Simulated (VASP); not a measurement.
# Ag in VASP: single point with PBEsol

Aim: the single point of Ag with PBEsol.

Program: VASP 6.6.1. These are calculated values, not measurements. Logs are shortened: lines on timing, memory, paths and dates and some standing lists are left out, and cuts for length are marked.

## 1. The cell of the first run

The cell holds a slab with vacuum, 3 atoms: a = 2.926 Å, b = 2.926 Å, c = 24.401 Å, α = 90.00°, β = 90.00°, γ = 120.00°.

## 2. Single point, PBEsol

The input, INCAR:

```
SYSTEM = Ag
ALGO = Normal
DIPOL = 0.5 0.5 0.639
EDIFF = 1E-6
ENCUT = 400
GGA = PS
GGA_COMPAT = .False.
IDIPOL = 3
ISIF = 2
ISMEAR = 1
LASPH = .True.
LCHARG = .True.
LDIPOL = .True.
LELF = .True.
LREAL = .False.
LVACPOTAV = .True.
LVHAR = .True.
LWAVE = .False.
NBANDS = 24
NELM = 120
NELMDL = -8
PREC = Accurate
SIGMA = 0.1
```

The input, KPOINTS:

```
k-points
0
Gamma
  15 15 1
  0 0 0
```

The input, POSCAR:

```
Ag
1.0
    2.9261087191      0.0000000000      0.0000000000
   -1.4630543596      2.5340844850      0.0000000000
    0.0000000000      0.0000000000     24.4014028980
Ag
3
Direct
    0.3333333333      0.6666666667      0.5457358026
    1.0000000000      0.0000000000      0.6383798982
    0.6666666667      0.3333333333      0.7321387286
```

Potentials or basis: VASP PAW PBE potentials, release 64 (Ag).

Run with:

```console
$ cat potpaw_PBE.64/Ag/POTCAR > POTCAR
$ mpirun -np 1 vasp_std > vasp.out
```

OUTCAR:

```text
SYSTEM = Ag
   EDIFF = 1E-6
   ENCUT = 400
   GGA = PS
   ISIF = 2
   ISMEAR = 1
   LASPH = .True.
   LREAL = .False.
   NELM = 120
   NELMDL = -8
   PREC = Accurate

 ion  position               nearest neighbor table
   1  0.333  0.667  0.546-   2 2.82   2 2.82   2 2.82
   2  0.000  0.000  0.638-   1 2.82   1 2.82   1 2.82   3 2.84   3 2.84   3 2.84
   3  0.667  0.333  0.732-   2 2.84   2 2.84   2 2.84

  LATTYP: Found a hexagonal cell.
 ALAT       =     2.9261087191
 C/A-ratio  =     8.3391989979

  Lattice vectors:

 A1 = (   2.9261087191,   0.0000000000,   0.0000000000)
 A2 = (  -1.4630543596,   2.5340844850,   0.0000000000)
 A3 = (   0.0000000000,   0.0000000000,  24.4014028980)

Analysis of symmetry for initial positions (statically):
=====================================================================
 Subroutine PRICEL returns:
 Original cell was already a primitive cell.

 Routine SETGRP: Setting up the symmetry group for a
 hexagonal supercell.

 Subroutine GETGRP returns: Found  6 space group operations
 (whereof  6 operations were pure point group operations)
 out of a pool of 24 trial point group operations.

The static configuration has the point symmetry C_3v.

Analysis of symmetry for dynamics (positions and initial velocities):
=====================================================================
 Subroutine PRICEL returns:
 Original cell was already a primitive cell.

 Routine SETGRP: Setting up the symmetry group for a
 hexagonal supercell.

 Subroutine GETGRP returns: Found  6 space group operations
 (whereof  6 operations were pure point group operations)
 out of a pool of 24 trial point group operations.

The dynamic configuration has the point symmetry C_3v.

 Subroutine INISYM returns: Found  6 space group operations
 (whereof  6 operations are pure point group operations),
 and found     1 'primitive' translations

----------------------------------------------------------------------------------------

                                     Primitive cell

  volume of cell :     180.9366

  direct lattice vectors                    reciprocal lattice vectors
     2.926108719  0.000000000  0.000000000     0.341750801  0.197309917  0.000000000
    -1.463054360  2.534084485  0.000000000     0.000000000  0.394619834  0.000000000
     0.000000000  0.000000000 24.401402898     0.000000000  0.000000000  0.040981250

  length of vectors
     2.926108719  2.926108719 24.401402898     0.394619834  0.394619834  0.040981250

  position of ions in fractional coordinates (direct lattice)
     0.333333333  0.666666667  0.545735803
     0.000000000  0.000000000  0.638379898
     0.666666667  0.333333333  0.732138729

  ion indices of the primitive-cell ions
   primitive index   ion index
                 1           1
                 2           2
                 3           3

----------------------------------------------------------------------------------------

 KPOINTS: k-points

Automatic generation of k-mesh.
 Grid dimensions read from file:
 generate k-points for:   15   15    1

 Generating k-lattice:

  Cartesian coordinates                     Fractional coordinates (reciprocal lattice)
     0.022783387  0.013153994  0.000000000     0.066666667  0.000000000  0.000000000
     0.000000000  0.026307989  0.000000000     0.000000000  0.066666667  0.000000000
     0.000000000  0.000000000  0.040981250     0.000000000  0.000000000  1.000000000

  Length of vectors
     0.026307989  0.026307989  0.040981250

  Shift w.r.t. Gamma in fractional coordinates (k-lattice)
     0.000000000  0.000000000  0.000000000

 Subroutine IBZKPT returns following result:
 ===========================================

 Found     27 irreducible k-points:

 Following reciprocal coordinates:
            Coordinates               Weight
  0.000000  0.000000  0.000000      1.000000
  0.066667  0.000000  0.000000      6.000000
  0.133333  0.000000  0.000000      6.000000
  0.200000  0.000000  0.000000      6.000000
  0.266667  0.000000  0.000000      6.000000
  0.333333 -0.000000  0.000000      6.000000
[... 16 lines left out ...]
  0.333333  0.200000  0.000000     12.000000
  0.400000  0.200000  0.000000      6.000000
 [... further k-points ...]
   k-points           NKPTS =     27   k-points in BZ     NKDIM =     27   number of bands    NBANDS=     24
   number of dos      NEDOS =    301   number of ions     NIONS =      3
   total plane-waves  NPLWV =  64000
   dimension x,y,z NGX =    20 NGY =   20 NGZ =  160
   dimension x,y,z NGXF=    40 NGYF=   40 NGZF=  320
   ions per type =               3
   NGX,Y,Z   is equivalent  to a cutoff of  11.36, 11.36, 10.90 a.u.
   NGXF,Y,Z  is equivalent  to a cutoff of  22.73, 22.73, 21.80 a.u.
 SYSTEM =  Ag
   PREC   = accura    normal or accurate (medium, high low for compatibility)
   ISTART =      0    job   : 0-new  1-cont  2-samecut
   ICHARG =      2    charge: 1-file 2-atom 10-const
   ISPIN  =      1    spin polarized calculation?
   LNONCOLLINEAR =      F non collinear calculations
   LSORBIT =      F    spin-orbit coupling
   LASPH  =      T    aspherical Exc in radial PAW
   ENCUT  =  400.0 eV  29.40 Ry    5.42 a.u.   4.77  4.77 39.79*2*pi/ulx,y,z
   NELM   =    120;   NELMIN=  2; NELMDL= -8     # of ELM steps
   EDIFF  = 0.1E-05   stopping-criterion for ELM
   LREAL  =      F    real-space projection
   EDIFFG = 0.1E-04   stopping-criterion for IOM
   NSW    =      0    number of steps for IOM
   IBRION =     -1    ionic relax: 0-MD 1-quasi-New 2-CG
   NFREE  =      0    steps in history (QN), initial steepest desc. (CG)
   ISIF   =      2    stress and relaxation
   ISYM   =      2    0-nonsym 1-usesym 2-fastsym
   POTIM  = 0.5000    time-step for ionic-motion
   TEBEG  =    0.0;   TEEND  =   0.0 temperature during run
   PSTRESS=    0.0 pullay stress
   NELECT =      33.0000    total number of electrons
   NUPDOWN=      -1.0000    fix difference up-down
   EMIN   =  10.00;   EMAX   =-10.00  energy-range for DOS
   EFERMI =   0.00;   METHOD = LEGACY
   ISMEAR =     1;   SIGMA  =   0.10  broadening in eV -4-tet -1-fermi 0-gaus
   EFERMI_NEDOS =   21; number of points for ismear=-14 and -15
   IALGO  =     38    algorithm
   IMIX   =      4    mixing-type and parameters
     AMIX     =   0.40;   BMIX     =  1.00
     AMIX_MAG =   1.60;   BMIX_MAG =  1.00
  volume/ion in A,a.u.               =      60.31       407.01
  Fermi-wavevector in a.u.,A,eV,Ry     =   0.928405  1.754431 11.727343  0.861935
  Thomas-Fermi vector in A             =   2.054578
   LORBIT       =      0    0 simple, 1 ext, 2 COOP (PROOUT), +10 PAW based schemes
   GGA     = PS    functional components
   LHFCALC =     F    Hartree Fock is set to
   AEXX    =    0.0000 exact exchange contribution
   IVDW    =     0    specifies the selected vdW correction
   LEPSILON=     F    determine dielectric tensor
   LRPA    =     F    only Hartree local field effects (RPA)
 non-spin polarized calculation
 Methfessel and Paxton  Order N= 1 SIGMA  =   0.10
  energy-cutoff  :      400.00
  volume of cell :      180.94
 maximum number of plane-waves:      3304
 NGX is ok and might be reduce to    20

 dipolmoment           0.000000      0.000000     -0.001950 electrons x Angstroem

 number of electron      33.0000006 magnetization

 dipolmoment           0.000000      0.000000      0.000426 electrons x Angstroem

 Free energy of the ion-electron system (eV)
  ---------------------------------------------------
  ext. energy  EPLUGINS =         0.00000000
  ---------------------------------------------------
  free energy    TOTEN  =        -8.97861400 eV

  energy without entropy =       -8.97980111  energy(sigma->0) =       -8.97900971

 E-fermi :  -0.7341     XC(G=0):  -4.2136

 val. band max:       -0.7633802533   @ k =   0.1333   0.1333   0.0000
 cond. band min:      -0.6737221131   @ k =   0.2667   0.2667   0.0000
 fundamental gap:      0.0896581402
 Fermi energy:        -0.7340738736

 k-point     1 :       0.0000    0.0000    0.0000
  band No.  band energies     occupation
      1      -8.2617      2.00000
      2      -7.2037      2.00000
      3      -7.0035      2.00000
      4      -5.7932      2.00000
      5      -5.7932      2.00000
      6      -5.6037      2.00000
[... 16 lines left out ...]
     23       5.0114      0.00000
     24       5.4662      0.00000

 k-point     2 :       0.0667    0.0000    0.0000
  band No.  band energies     occupation
      1      -8.1460      2.00000
      2      -7.1293      2.00000
      3      -6.9021      2.00000
      4      -5.8427      2.00000
      5      -5.7389      2.00000
      6      -5.6793      2.00000
[... 16 lines left out ...]
     23       5.1180      0.00000
     24       5.5549      0.00000

 k-point     3 :       0.1333    0.0000    0.0000
  band No.  band energies     occupation
      1      -7.8207      2.00000
      2      -6.9376      2.00000
      3      -6.6398      2.00000
      4      -5.9824      2.00000
      5      -5.8454      2.00000
      6      -5.6426      2.00000
[... 16 lines left out ...]
     23       5.4375      0.00000
     24       5.8235      0.00000

 k-point     4 :       0.2000    0.0000    0.0000
  band No.  band energies     occupation
      1      -7.3812      2.00000
      2      -6.7601      2.00000
      3      -6.3819      2.00000
      4      -6.1896      2.00000
      5      -5.9911      2.00000
      6      -5.5743      2.00000
[... 16 lines left out ...]
     23       5.9685      0.00000
     24       6.2786      0.00000

 k-point     5 :       0.2667    0.0000    0.0000
  band No.  band energies     occupation
      1      -7.0678      2.00000
      2      -6.7614      2.00000
      3      -6.5288      2.00000
      4      -6.2210      2.00000
      5      -5.9419      2.00000
      6      -5.5894      2.00000
[... 451 lines left out ...]
 k-point    22 :       0.2667    0.2000    0.0000
  band No.  band energies     occupation
      1      -6.7450      2.00000
      2      -6.6571      2.00000
      3      -6.5634      2.00000
      4      -6.1545      2.00000
      5      -5.9213      2.00000
      6      -5.8747      2.00000
[... 16 lines left out ...]
     23       7.0764      0.00000
     24       7.5893      0.00000

 k-point    23 :       0.3333    0.2000    0.0000
  band No.  band energies     occupation
      1      -6.8229      2.00000
      2      -6.6690      2.00000
      3      -6.6298      2.00000
      4      -6.2256      2.00000
      5      -5.9657      2.00000
      6      -5.7786      2.00000
[... 16 lines left out ...]
     23       7.5146      0.00000
     24       7.8974      0.00000

 k-point    24 :       0.4000    0.2000    0.0000
  band No.  band energies     occupation
      1      -6.8517      2.00000
      2      -6.6881      2.00000
      3      -6.6362      2.00000
      4      -6.2621      2.00000
      5      -5.9944      2.00000
      6      -5.7283      2.00000
[... 16 lines left out ...]
     23       7.5926      0.00000
     24       8.1643      0.00000

 [... further k-points ...]
[... 5 lines left out ...]
  --------------------------------------------------------------------------------------
  -------------------------------------------------------------------------------------
  Total       -2.6388130     -2.6388130      0.1533680      0.0000000      0.0000000     -0.0000000
  in kB      -23.3664567    -23.3664567      1.3580605      0.0000000      0.0000000     -0.0000000
  external PRESSURE =     -15.1249510 kB  Pullay stress =       0.0000000 kB

 VOLUME and BASIS-vectors are now :
 -----------------------------------------------------------------------------
  energy-cutoff  :      400.00
  volume of cell :      180.94
      direct lattice vectors                 reciprocal lattice vectors
     2.926108719  0.000000000  0.000000000     0.341750801  0.197309917  0.000000000
    -1.463054360  2.534084485  0.000000000     0.000000000  0.394619834  0.000000000
     0.000000000  0.000000000 24.401402898     0.000000000  0.000000000  0.040981250

 POSITION                                       TOTAL-FORCE (eV/Angst)
 -----------------------------------------------------------------------------------
     -0.00000      1.68939     13.31672        -0.000000     -0.000000     -0.111729
      0.00000      0.00000     15.57737         0.000000      0.000000      0.093390
      1.46305      0.84469     17.86521         0.000000      0.000000      0.018339
 -----------------------------------------------------------------------------------
    total drift:                               -0.000000     -0.000000      0.000601

  FREE ENERGIE OF THE ION-ELECTRON SYSTEM (eV)
  ---------------------------------------------------
  free  energy   TOTEN  =        -8.9786140025 eV

  energy  without entropy=       -8.9798011128  energy(sigma->0) =       -8.97900971

 vacuum level on the upper side and lower side of the slab         3.699         3.688
```

Wall time 1.9 min (1 thread of Intel Xeon (Emerald Rapids), shared host); peak memory 0.26 GiB.

What came out:

- Free energy: -8.9786 eV
- Largest force: 0.112 eV/Å
- Band gap on the k mesh: zero (an odd number of electrons rules out a gap without spin polarisation)

Forces on the atoms (eV/Å):
```
Ag   0.000  0.000 -0.112
Ag   0.000  0.000  0.093
Ag   0.000  0.000  0.018
```

Levels at points of the mesh, in eV from the Fermi level:
```tsv
k point	band 15	band 16	band 17	band 18	band 19	band 20
(0.00, 0.00, 0.00)	-3.69	-3.26	-3.26	-1.50	0.29	4.05
```

Caveat: the PAW data sets were made with another functional, which shifts forces and pressure a little.

The gap in the log of VASP goes by the Fermi energy; the results here count the filled bands.